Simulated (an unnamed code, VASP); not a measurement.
P in VASP and in the unnamed code

```xyz
8
Lattice="3.3225 0.0000 0.0000 0.0000 10.1915 0.0000 0.0000 0.0000 4.0835" Properties=species:S:1:pos:R:3 pbc="T T T"
P     0.0000    9.1016    3.8036
P     1.6613    9.1016    2.3217
P     1.6613    6.1857    0.2799
P     0.0000    6.1857    1.7618
P     1.6613    4.0058    3.8036
P     0.0000    4.0058    2.3217
P     0.0000    1.0899    0.2799
P     1.6613    1.0899    1.7618
```

Change from the starting cell: strain along c alone, the other axes held, atoms relaxed: -2.0 %.

Alike in both runs: functional PBE; dispersion D3(BJ); k mesh 10 × 4 × 8; occupations gaussian, width 0.1 eV; no spin polarisation.

The unnamed code relaxed the structure, and its values are those at the end. VASP's run is a single point on that final structure, the one shown.

|  | VASP | unnamed code |
| --- | --- | --- |
| version | VASP 6.6.1 | unnamed code |
| potentials or method | VASP PAW PBE potentials, release 64 (P) | scalar-relativistic, plane waves, PAW |
| plane-wave cutoff (eV) | 520 | 420 |
| valence electrons in the cell | 40 | 40 |

The unnamed code gave:

| Quantity | Value |
| --- | --- |
| gap on the k mesh at the Fermi level (eV) | none |
| pressure (GPa) | 0.5 |
| rms of the force components (eV/Å) | 0.002 |

What did VASP give for the same quantities?

gap on the k mesh at the Fermi level (eV): none; pressure (GPa): 0.2; rms of the force components (eV/Å): 0.035.

A gap of «none» marks a metal or a gap that the smearing closes. The unnamed code's warnings: stress scf threshold loose.

How long it took:

- unnamed code: 176 s of wall time on 1 thread of an Arm Neoverse N1, started by `dft run input.yaml --threads 1 --pin off --max-ram 2560MiB --backend cpu --events-out ev --progress --plain --runs-dir out`.

Each time is that of a single run on a shared host, so it is rough. The unnamed code's time covers its whole relaxation, of 4 steps. The unnamed code was a development build. These times show the scale of the cost.
